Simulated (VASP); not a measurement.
# MoSe3 (P-62m) in VASP: settings compared

Aim: see how the results for MoSe3 move with the level of theory and the settings. Levels: PBE, r2SCAN. Tasks: single point.

All numbers are computed with VASP 6.6.1; they aren't measurements. Logs are shortened: lines on timing, memory, paths and dates and some standing lists are left out, and cuts for length are marked.

### Step 1. The cell of the first run

It takes space group P-62m (No. 189, hexagonal). The conventional cell has a = 6.691 Å, b = 6.691 Å, c = 3.006 Å, α = 90.00°, β = 90.00°, γ = 120.00°. Within 3.3 Å of Mo (site symmetry -62m) lie 6 Se at 2.50 Å and 2 Mo at 3.01 Å. Se (site symmetry m2m) has 2 Mo at 2.50 Å and 2 Se at 3.01 Å within 3.3 Å.

The cell was generated, and may not be a known phase.

### Step 2. Single point, PBE

INCAR reads:

```
ALGO = Normal ; EDIFF = 1E-7
ENCUT = 520 ; GGA = PE
ISIF = 2 ; ISMEAR = 0
LASPH = T ; LCHARG = F
LREAL = F ; LWAVE = F
NBANDS = 24 ; NELM = 80
PREC = Accurate ; SIGMA = 0.1
```

KPOINTS reads:

```
k-points
0
Gamma
  6 6 12
```

POSCAR reads:

```
MoSe3
1.0
    6.6906103689      0.0000000000      0.0000000000
   -3.3453051845      5.7942385463      0.0000000000
    0.0000000000      0.0000000000      3.0055611715
Mo Se
1 3
Direct
    0.0000000000      0.0000000000      0.0000000000
    0.2992033493      0.0000000000      0.5000000000
    0.0000000000      0.2992033493      0.5000000000
    0.7007966507      0.7007966507      0.5000000000
```

Potentials or basis: VASP PAW PBE potentials, release 64 (Mo_sv, Se).

Command:

```console
cat potpaw_PBE.64/Mo_sv/POTCAR potpaw_PBE.64/Se/POTCAR > POTCAR
mpirun -np 1 vasp_std > vasp.out
```

OUTCAR:

```text
EDIFF = 1E-7
   ENCUT = 520
   GGA = PE
   ISIF = 2
   ISMEAR = 0
   LASPH = T
   LREAL = F
   NELM = 80
   PREC = Accurate

 ion  position               nearest neighbor table
   1  0.000  0.000  0.000-   4 2.50   4 2.50   2 2.50   2 2.50   3 2.50   3 2.50
   2  0.299  0.000  0.500-   1 2.50   1 2.50
   3  0.000  0.299  0.500-   1 2.50   1 2.50
   4  0.701  0.701  0.500-   1 2.50   1 2.50

  LATTYP: Found a hexagonal cell.
 ALAT       =     6.6906103689
 C/A-ratio  =     0.4492207745

  Lattice vectors:

 A1 = (   6.6906103689,   0.0000000000,   0.0000000000)
 A2 = (  -3.3453051845,   5.7942385463,   0.0000000000)
 A3 = (   0.0000000000,   0.0000000000,   3.0055611715)

Analysis of symmetry for initial positions (statically):
=====================================================================
 Subroutine PRICEL returns:
 Original cell was already a primitive cell.

 Routine SETGRP: Setting up the symmetry group for a
 hexagonal supercell.

 Subroutine GETGRP returns: Found 12 space group operations
 (whereof 12 operations were pure point group operations)
 out of a pool of 24 trial point group operations.

The static configuration has the point symmetry D_3h.

Analysis of symmetry for dynamics (positions and initial velocities):
=====================================================================
 Subroutine PRICEL returns:
 Original cell was already a primitive cell.

 Routine SETGRP: Setting up the symmetry group for a
 hexagonal supercell.

 Subroutine GETGRP returns: Found 12 space group operations
 (whereof 12 operations were pure point group operations)
 out of a pool of 24 trial point group operations.

The dynamic configuration has the point symmetry D_3h.

 Subroutine INISYM returns: Found 12 space group operations
 (whereof 12 operations are pure point group operations),
 and found     1 'primitive' translations

----------------------------------------------------------------------------------------

                                     Primitive cell

  volume of cell :     116.5166

  direct lattice vectors                    reciprocal lattice vectors
     6.690610369  0.000000000  0.000000000     0.149463195  0.086292616  0.000000000
    -3.345305184  5.794238546  0.000000000     0.000000000  0.172585231  0.000000000
     0.000000000  0.000000000  3.005561172     0.000000000  0.000000000  0.332716569

  length of vectors
     6.690610369  6.690610369  3.005561172     0.172585231  0.172585231  0.332716569

  position of ions in fractional coordinates (direct lattice)
     0.000000000  0.000000000  0.000000000
     0.299203349  0.000000000  0.500000000
     0.000000000  0.299203349  0.500000000
     0.700796651  0.700796651  0.500000000

  ion indices of the primitive-cell ions
   primitive index   ion index
                 1           1
                 2           2
                 3           3
                 4           4

----------------------------------------------------------------------------------------

 KPOINTS: k-points

Automatic generation of k-mesh.
 Grid dimensions read from file:
 generate k-points for:    6    6   12

 Generating k-lattice:

  Cartesian coordinates                     Fractional coordinates (reciprocal lattice)
     0.024910532  0.014382103  0.000000000     0.166666667 -0.000000000  0.000000000
     0.000000000  0.028764205  0.000000000     0.000000000  0.166666667  0.000000000
     0.000000000  0.000000000  0.027726381     0.000000000  0.000000000  0.083333333

  Length of vectors
     0.028764205  0.028764205  0.027726381

  Shift w.r.t. Gamma in fractional coordinates (k-lattice)
     0.000000000  0.000000000  0.000000000

 Subroutine IBZKPT returns following result:
 ===========================================

 Found     49 irreducible k-points:

 Following reciprocal coordinates:
            Coordinates               Weight
  0.000000  0.000000  0.000000      1.000000
  0.166667  0.000000  0.000000      6.000000
  0.333333 -0.000000  0.000000      6.000000
  0.500000 -0.000000  0.000000      3.000000
  0.166667  0.166667  0.000000      6.000000
  0.333333  0.166667  0.000000     12.000000
[... 16 lines left out ...]
  0.166667  0.000000  0.250000     12.000000
  0.333333 -0.000000  0.250000     12.000000
 [... further k-points ...]
   k-points           NKPTS =     49   k-points in BZ     NKDIM =     49   number of bands    NBANDS=     24
   number of dos      NEDOS =    301   number of ions     NIONS =      4
   total plane-waves  NPLWV =  60000
   dimension x,y,z NGX =    50 NGY =   50 NGZ =   24
   dimension x,y,z NGXF=   100 NGYF=  100 NGZF=   48
   ions per type =               1   3
   NGX,Y,Z   is equivalent  to a cutoff of  12.42, 12.42, 13.28 a.u.
   NGXF,Y,Z  is equivalent  to a cutoff of  24.85, 24.85, 26.55 a.u.
 SYSTEM =  unknown system
   PREC   = accura    normal or accurate (medium, high low for compatibility)
   ISTART =      0    job   : 0-new  1-cont  2-samecut
   ICHARG =      2    charge: 1-file 2-atom 10-const
   ISPIN  =      1    spin polarized calculation?
   LNONCOLLINEAR =      F non collinear calculations
   LSORBIT =      F    spin-orbit coupling
   LASPH  =      T    aspherical Exc in radial PAW
   ENCUT  =  520.0 eV  38.22 Ry    6.18 a.u.  12.44 12.44  5.59*2*pi/ulx,y,z
   NELM   =     80;   NELMIN=  2; NELMDL= -5     # of ELM steps
   EDIFF  = 0.1E-06   stopping-criterion for ELM
   LREAL  =      F    real-space projection
   EDIFFG = 0.1E-05   stopping-criterion for IOM
   NSW    =      0    number of steps for IOM
   IBRION =     -1    ionic relax: 0-MD 1-quasi-New 2-CG
   NFREE  =      0    steps in history (QN), initial steepest desc. (CG)
   ISIF   =      2    stress and relaxation
   ISYM   =      2    0-nonsym 1-usesym 2-fastsym
   POTIM  = 0.5000    time-step for ionic-motion
   TEBEG  =    0.0;   TEEND  =   0.0 temperature during run
   PSTRESS=    0.0 pullay stress
   NELECT =      32.0000    total number of electrons
   NUPDOWN=      -1.0000    fix difference up-down
   EMIN   =  10.00;   EMAX   =-10.00  energy-range for DOS
   EFERMI =   0.00;   METHOD = LEGACY
   ISMEAR =     0;   SIGMA  =   0.10  broadening in eV -4-tet -1-fermi 0-gaus
   EFERMI_NEDOS =   21; number of points for ismear=-14 and -15
   IALGO  =     38    algorithm
   IMIX   =      4    mixing-type and parameters
     AMIX     =   0.40;   BMIX     =  1.00
     AMIX_MAG =   1.60;   BMIX_MAG =  1.00
  volume/ion in A,a.u.               =      29.13       196.57
  Fermi-wavevector in a.u.,A,eV,Ry     =   1.064132  2.010918 15.406930  1.132377
  Thomas-Fermi vector in A             =   2.199640
   LORBIT       =      0    0 simple, 1 ext, 2 COOP (PROOUT), +10 PAW based schemes
   GGA     = PE    functional components
   LHFCALC =     F    Hartree Fock is set to
   AEXX    =    0.0000 exact exchange contribution
   IVDW    =     0    specifies the selected vdW correction
   LEPSILON=     F    determine dielectric tensor
   LRPA    =     F    only Hartree local field effects (RPA)
 non-spin polarized calculation
 Gauss-broadening in eV      SIGMA  =   0.10
  energy-cutoff  :      520.00
  volume of cell :      116.52
 maximum number of plane-waves:      3169
 NGX is ok and might be reduce to    50

 number of electron      32.0000000 magnetization

 Free energy of the ion-electron system (eV)
  ---------------------------------------------------
  ext. energy  EPLUGINS =         0.00000000
  ---------------------------------------------------
  free energy    TOTEN  =       -22.59641221 eV

  energy without entropy =      -22.58596687  energy(sigma->0) =      -22.59118954

 E-fermi :   2.6324     XC(G=0):  -8.5612

 val. band max:        2.6231136054   @ k =   0.5000  -0.0000   0.4167
 cond. band min:       2.6340747787   @ k =   0.3333  -0.0000   0.5000
 fundamental gap:      0.0109611733
 Fermi energy:         2.6323971844

 k-point     1 :       0.0000    0.0000    0.0000
  band No.  band energies     occupation
      1     -58.9638      2.00000
      2     -33.1054      2.00000
      3     -33.1054      2.00000
      4     -32.8357      2.00000
      5     -11.4258      2.00000
      6     -10.4602      2.00000
[... 16 lines left out ...]
     23      10.4585      0.00000
     24      10.4585      0.00000

 k-point     2 :       0.1667    0.0000    0.0000
  band No.  band energies     occupation
      1     -58.9638      2.00000
      2     -33.1054      2.00000
      3     -33.1054      2.00000
      4     -32.8357      2.00000
      5     -11.3951      2.00000
      6     -10.4900      2.00000
[... 16 lines left out ...]
     23      10.0246      0.00000
     24      10.3882      0.00000

 k-point     3 :       0.3333   -0.0000    0.0000
  band No.  band energies     occupation
      1     -58.9638      2.00000
      2     -33.1054      2.00000
      3     -33.1054      2.00000
      4     -32.8357      2.00000
      5     -11.3257      2.00000
      6     -10.5589      2.00000
[... 16 lines left out ...]
     23       9.3025      0.00000
     24      10.2017      0.00000

 k-point     4 :       0.5000   -0.0000    0.0000
  band No.  band energies     occupation
      1     -58.9638      2.00000
      2     -33.1054      2.00000
      3     -33.1054      2.00000
      4     -32.8357      2.00000
      5     -11.2852      2.00000
      6     -10.5997      2.00000
[... 16 lines left out ...]
     23       9.4391      0.00000
     24       9.7677      0.00000

 k-point     5 :       0.1667    0.1667    0.0000
  band No.  band energies     occupation
      1     -58.9638      2.00000
      2     -33.1054      2.00000
      3     -33.1054      2.00000
      4     -32.8357      2.00000
      5     -11.3445      2.00000
      6     -10.5334      2.00000
[... 451 lines left out ...]
 k-point    22 :       0.0000    0.0000    0.2500
  band No.  band energies     occupation
      1     -58.9445      2.00000
      2     -33.0751      2.00000
      3     -33.0751      2.00000
      4     -33.0581      2.00000
      5     -10.6300      2.00000
      6      -9.9858      2.00000
[... 16 lines left out ...]
     23      10.8495      0.00000
     24      10.9426      0.00000

 k-point    23 :       0.1667    0.0000    0.2500
  band No.  band energies     occupation
      1     -58.9445      2.00000
      2     -33.0751      2.00000
      3     -33.0751      2.00000
      4     -33.0581      2.00000
      5     -10.6010      2.00000
      6     -10.0111      2.00000
[... 16 lines left out ...]
     23      10.6575      0.00000
     24      10.7349      0.00000

 k-point    24 :       0.3333   -0.0000    0.2500
  band No.  band energies     occupation
      1     -58.9445      2.00000
      2     -33.0751      2.00000
      3     -33.0751      2.00000
      4     -33.0581      2.00000
      5     -10.5323      2.00000
      6     -10.0736      2.00000
[... 16 lines left out ...]
     23      10.1004      0.00000
     24      10.4833      0.00000

 [... further k-points ...]

------------------------ aborting loop because EDIFF is reached ----------------------------------------

  FORCE on cell =-STRESS in cart. coord.  units (eV):
  Direction    XX          YY          ZZ          XY          YZ          ZX
  --------------------------------------------------------------------------------------
  -------------------------------------------------------------------------------------
  Total        0.1037988      0.1037988      0.1262192     -0.0000000     -0.0000000     -0.0000000
  in kB        1.4273002      1.4273002      1.7355949     -0.0000000     -0.0000000     -0.0000000
  external PRESSURE =       1.5300651 kB  Pullay stress =       0.0000000 kB

 VOLUME and BASIS-vectors are now :
 -----------------------------------------------------------------------------
  energy-cutoff  :      520.00
  volume of cell :      116.52
      direct lattice vectors                 reciprocal lattice vectors
     6.690610369  0.000000000  0.000000000     0.149463195  0.086292616  0.000000000
    -3.345305184  5.794238546  0.000000000     0.000000000  0.172585231  0.000000000
     0.000000000  0.000000000  3.005561172     0.000000000  0.000000000  0.332716569

 POSITION                                       TOTAL-FORCE (eV/Angst)
 -----------------------------------------------------------------------------------
      0.00000      0.00000      0.00000        -0.000000      0.000000      0.000000
      2.00185      0.00000      1.50278         0.030902      0.000000      0.000000
     -1.00093      1.73366      1.50278        -0.015451      0.026762     -0.000000
      2.34438      4.06058      1.50278        -0.015451     -0.026762      0.000000
 -----------------------------------------------------------------------------------
    total drift:                                0.000000      0.000000     -0.000000

  FREE ENERGIE OF THE ION-ELECTRON SYSTEM (eV)
  ---------------------------------------------------
  free  energy   TOTEN  =       -22.5964122119 eV

  energy  without entropy=      -22.5859668701  energy(sigma->0) =      -22.59118954
```

Run time: 71 s. Hardware: 1 thread of Intel Xeon 6975P-C (Granite Rapids), shared host; peak memory 0.31 GiB.

What came out:

| Property | Result |
| --- | --- |
| Free energy | -22.5964 eV |
| Pressure | 0.2 GPa |
| Largest force | 0.031 eV/Å |
| Band gap on the k mesh | zero (bands 16 and 17 overlap by 0.19 eV) |

Forces on the atoms (eV/Å):
```
Mo   0.000  0.000  0.000
Se   0.031  0.000  0.000
Se  -0.015  0.027  0.000
Se  -0.015 -0.027  0.000
```

Levels at points of the mesh, in eV from the Fermi level:
| k point | band 13 | band 14 | band 15 | band 16 | band 17 | band 18 | band 19 | band 20 |
| --- | --- | --- | --- | --- | --- | --- | --- | --- |
| (0.00, 0.00, 0.00) | -2.22 | -1.54 | -1.46 | -1.46 | 1.39 | 1.95 | 1.95 | 3.89 |
| (0.50, 0.00, 0.00) | -1.57 | -1.49 | -1.47 | -1.28 | 1.33 | 1.35 | 1.49 | 3.83 |
| (0.00, 0.00, 0.50) | -2.62 | -0.61 | -0.34 | -0.34 | 0.15 | 0.15 | 1.89 | 3.67 |
| (0.50, 0.00, 0.50) | -2.52 | -1.12 | -0.76 | -0.18 | 0.05 | 0.13 | 1.93 | 3.62 |

### Step 3. Single point, PBE

This run uses another cell than the first one, of 29.21 Å³/atom.

INCAR reads:

```
SYSTEM = MoSe3
PREC = Accurate
ENCUT = 520
EDIFF = 1E-6
ISMEAR = 0
SIGMA = 0.1
LREAL = .False.
LASPH = .True.
NELM = 80
ALGO = Normal
ISIF = 2
LWAVE = .False.
LCHARG = .True.
GGA = PE
LELF = .True.
LVHAR = .True.
NBANDS = 24
```

KPOINTS reads:

```
regular mesh
0
Gamma
  6 6 12
  0 0 0
```

POSCAR reads:

```
MoSe3
1.0
    6.7000269825      0.0000000000      0.0000000000
   -3.3500134913      5.8023935729      0.0000000000
    0.0000000000      0.0000000000      3.0056092191
Mo Se
1 3
Direct
    0.0000000000      0.0000000000      0.0000000000
    0.2988249754      0.0000000000      0.5000000000
    0.0000000000      0.2988249754      0.5000000000
    0.7011750246      0.7011750246      0.5000000000
```

Potentials or basis: VASP PAW PBE potentials, release 64 (Mo_sv, Se).

Command:

```console
cat potpaw_PBE.64/Mo_sv/POTCAR potpaw_PBE.64/Se/POTCAR > POTCAR
mpirun -np 1 vasp_std > vasp.out
```

OUTCAR:

```text
SYSTEM = MoSe3
   PREC = Accurate
   ENCUT = 520
   EDIFF = 1E-6
   ISMEAR = 0
   LREAL = .False.
   LASPH = .True.
   NELM = 80
   ISIF = 2
   GGA = PE

 ion  position               nearest neighbor table
   1  0.000  0.000  0.000-   4 2.50   4 2.50   2 2.50   2 2.50   3 2.50   3 2.50
   2  0.299  0.000  0.500-   1 2.50   1 2.50
   3  0.000  0.299  0.500-   1 2.50   1 2.50
   4  0.701  0.701  0.500-   1 2.50   1 2.50

  LATTYP: Found a hexagonal cell.
 ALAT       =     6.7000269825
 C/A-ratio  =     0.4485965843

[... 838 lines left out ...]
     24      10.4576      0.00000

 [... further k-points ...]
[... 5 lines left out ...]
  --------------------------------------------------------------------------------------
  -------------------------------------------------------------------------------------
  Total        0.0798755      0.0798755      0.1092771     -0.0000000      0.0000000      0.0000000
  in kB        1.0952367      1.0952367      1.4983851     -0.0000000      0.0000000      0.0000000
  external PRESSURE =       1.2296195 kB  Pullay stress =       0.0000000 kB

 VOLUME and BASIS-vectors are now :
 -----------------------------------------------------------------------------
  energy-cutoff  :      520.00
  volume of cell :      116.85
      direct lattice vectors                 reciprocal lattice vectors
     6.700026982  0.000000000  0.000000000     0.149253130  0.086171335  0.000000000
    -3.350013491  5.802393573  0.000000000     0.000000000  0.172342670  0.000000000
     0.000000000  0.000000000  3.005609219     0.000000000  0.000000000  0.332711250

 POSITION                                       TOTAL-FORCE (eV/Angst)
 -----------------------------------------------------------------------------------
      0.00000      0.00000      0.00000         0.000000      0.000000      0.000000
      2.00214      0.00000      1.50280         0.027406      0.000000      0.000000
     -1.00107      1.73390      1.50280        -0.013703      0.023734      0.000000
      2.34895      4.06849      1.50280        -0.013703     -0.023734     -0.000000
 -----------------------------------------------------------------------------------
    total drift:                                0.000000      0.000000     -0.000000

  FREE ENERGIE OF THE ION-ELECTRON SYSTEM (eV)
  ---------------------------------------------------
  free  energy   TOTEN  =       -22.5964784334 eV

  energy  without entropy=      -22.5859649112  energy(sigma->0) =      -22.59122167
```

OSZICAR:

```text
N       E                     dE             d eps       ncg     rms          rms(c)
DAV:   1     0.199522469708E+03    0.19952E+03   -0.14900E+04  2696   0.118E+03
DAV:   2    -0.130339746069E+02   -0.21256E+03   -0.20081E+03  2896   0.267E+02
DAV:   3    -0.239520622363E+02   -0.10918E+02   -0.10722E+02  3016   0.555E+01
DAV:   4    -0.240912005554E+02   -0.13914E+00   -0.13909E+00  2648   0.681E+00
DAV:   5    -0.240929129783E+02   -0.17124E-02   -0.17122E-02  3024   0.745E-01    0.185E+01
DAV:   6    -0.242554863139E+02   -0.16257E+00   -0.53951E+00  2368   0.204E+01    0.917E+00
DAV:   7    -0.227854387519E+02    0.14700E+01   -0.40902E+00  2368   0.164E+01    0.513E+00
DAV:   8    -0.226019638411E+02    0.18347E+00   -0.34955E-01  2504   0.441E+00    0.177E+00
DAV:   9    -0.225974349657E+02    0.45289E-02   -0.60382E-02  2952   0.141E+00    0.613E-01
DAV:  10    -0.225967412032E+02    0.69376E-03   -0.64691E-03  2688   0.658E-01    0.241E-01
DAV:  11    -0.225964003053E+02    0.34090E-03   -0.46592E-04  2856   0.200E-01    0.779E-02
DAV:  12    -0.225964521598E+02   -0.51854E-04   -0.13848E-04  2880   0.632E-02    0.298E-02
DAV:  13    -0.225964740464E+02   -0.21887E-04   -0.23766E-05  2888   0.279E-02    0.945E-03
DAV:  14    -0.225964784998E+02   -0.44535E-05   -0.43275E-06  2848   0.117E-02    0.762E-03
DAV:  15    -0.225964784334E+02    0.66450E-07   -0.10934E-06  2072   0.823E-03
   1 F= -.22596478E+02 E0= -.22591222E+02  d E =-.105135E-01
```

Wall time 70 s (1 thread of Intel Xeon 6975P-C (Granite Rapids), shared host); peak memory 0.3 GiB.

What came out:

```yaml
Free_energy: -22.5965 eV
Pressure: 0.1 GPa
Largest_force: 0.027 eV/Å
Band_gap_on_the_k_mesh: zero (bands 16 and 17 overlap by 0.19 eV)
```

Forces in eV/Å, atoms in the order of the input:
```
Mo   0.000  0.000  0.000
Se   0.027  0.000  0.000
Se  -0.014  0.024  0.000
Se  -0.014 -0.024  0.000
```

(Continued in part 2 of 2.)

The gap in the log of VASP goes by the Fermi energy; the results here count the filled bands.